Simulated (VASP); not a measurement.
Here is a VASP 6.6.1 calculation.

INCAR

```
ALGO     = Normal         # electronic algorithm
EDIFF    = 1E-6           # SCF threshold, eV
ENCUT    = 520            # plane-wave cutoff, eV
GGA      = PS             # functional
GGA_COMPAT= F            
ISIF     = 2              # what is computed and relaxed
ISMEAR   = -1             # smearing method
ISPIN    = 2              # spin polarisation
ISYM     = -1           
LASPH    = T              # aspherical terms in the spheres
LCHARG   = F              # write CHGCAR
LORBIT   = 11             # projections on sites
LREAL    = Auto         
LWAVE    = F              # write WAVECAR
MAGMOM   = 0 0 0 0 0 0 0 0.091 0 0 0 0 0 0 0 0 0 0.091 0 0 0 0 0 0 0.091 0.091 0 0 0 0 0 0 0 0 0.091 0 0 0 0 0 0.091 0 0.091 0 0 0 0 0 0 0 0 0 0.091 0 0 0 0.091 0 0 0 0.091 0 0 0 0.091 # initial moments
NBANDS   = 170            # bands
NELECT   = 255.0        
NELM     = 200            # most SCF steps
PREC     = Accurate       # precision mode
SIGMA    = 0.05           # smearing width, eV
```

Contents of KPOINTS:

```
explicit points
1
Reciprocal
  0.25000000   0.25000000   0.25000000 1
```

File POSCAR:

```
HC64
1.0
    7.1076060000      0.0000000000      0.0000000000
    0.0000000000      7.1076060000      0.0000000000
    0.0000000000      0.0000000000      7.1076060000
C H
64 1
Direct
    0.0007410000      0.9970360000      0.9996870000
    0.0013380000      0.9980800000      0.5004330000
    0.9995800000      0.4968930000      0.9985970000
    0.0004450000      0.4977510000      0.4993720000
    0.5011920000      0.9981860000      0.0006110000
    0.5018630000      0.9992230000      0.5010140000
    0.5008720000      0.4979130000      0.9996840000
    0.5084470000      0.5000620000      0.5069900000
    0.1238750000      0.1213600000      0.1244520000
    0.1248080000      0.1232240000      0.6258280000
    0.1229720000      0.6245480000      0.1237050000
    0.1257700000      0.6229640000      0.6252940000
    0.6244750000      0.1235010000      0.1258660000
    0.6252420000      0.1237390000      0.6259680000
    0.6250750000      0.6225910000      0.1255180000
    0.6289310000      0.6253900000      0.6298070000
    0.2500790000      0.2451660000      0.9973410000
    0.2506670000      0.2468620000      0.4997960000
    0.2513920000      0.7481530000      0.9999740000
    0.2518870000      0.7524380000      0.5037850000
    0.7505240000      0.2475880000      0.9999550000
    0.7511390000      0.2480190000      0.5004390000
    0.7513040000      0.7478050000      0.0006830000
    0.7528090000      0.7489020000      0.5012310000
    0.3741640000      0.3698020000      0.1211070000
    0.3755620000      0.3738120000      0.6268320000
    0.3747810000      0.8736370000      0.1254900000
    0.3760640000      0.8762630000      0.6284470000
    0.8733900000      0.3724020000      0.1247370000
    0.8750330000      0.3732020000      0.6256240000
    0.8748270000      0.8729720000      0.1258410000
    0.8756790000      0.8736820000      0.6260560000
    0.2511080000      0.9979050000      0.2500030000
    0.2511710000      0.9985550000      0.7509540000
    0.2351710000      0.4832250000      0.2315800000
    0.2514130000      0.4980760000      0.7505210000
    0.7509930000      0.9979930000      0.2502250000
    0.7515370000      0.9981370000      0.7505580000
    0.7511630000      0.4979750000      0.2501700000
    0.7527060000      0.4977920000      0.7517310000
    0.3747560000      0.1231310000      0.3755630000
    0.3750240000      0.1226360000      0.8750450000
    0.3908960000      0.6420660000      0.3904110000
    0.3750420000      0.6236320000      0.8757440000
    0.8735050000      0.1219200000      0.3758270000
    0.8746430000      0.1230940000      0.8755130000
    0.8749940000      0.6234820000      0.3756740000
    0.8751890000      0.6234080000      0.8756440000
    0.9973060000      0.2438910000      0.2482330000
    0.0009370000      0.2476890000      0.7498890000
    0.0010510000      0.7481540000      0.2510340000
    0.0017060000      0.7477930000      0.7501190000
    0.5003690000      0.2483430000      0.2506780000
    0.5014180000      0.2477820000      0.7504240000
    0.5031960000      0.7499210000      0.2491100000
    0.5022870000      0.7491840000      0.7523030000
    0.1178140000      0.3667800000      0.3735320000
    0.1243040000      0.3726240000      0.8744090000
    0.1252580000      0.8739610000      0.3757210000
    0.1249900000      0.8730350000      0.8754260000
    0.6257400000      0.3742450000      0.3759140000
    0.6248670000      0.3731760000      0.8755690000
    0.6266150000      0.8750300000      0.3767430000
    0.6254210000      0.8739400000      0.8766330000
    0.3141630000      0.4970190000      0.3756750000
```

Potentials or basis: VASP PAW PBE potentials, release 64 (C, H).

Launch:

```sh
$ cat potpaw_PBE.64/C/POTCAR potpaw_PBE.64/H/POTCAR > POTCAR
$ mpirun -np 1 vasp_std > vasp.out
```

(1) Predict the largest force.

(2) Estimate the net moment.

Answers

(1) 0.049 eV/Å.

(2) 0.00 μB per cell.

Caveat: the cell carries a net charge on a neutralising background, which shifts energy and pressure; the PAW data sets were made with another functional, which shifts forces and pressure a little.

Time and hardware: the PBEsol single point behind this (65 atoms in its input) took 4.1 min of wall time on one MPI rank of Intel Xeon Platinum 8488C (Sapphire Rapids). The host was shared, so the time is rough.
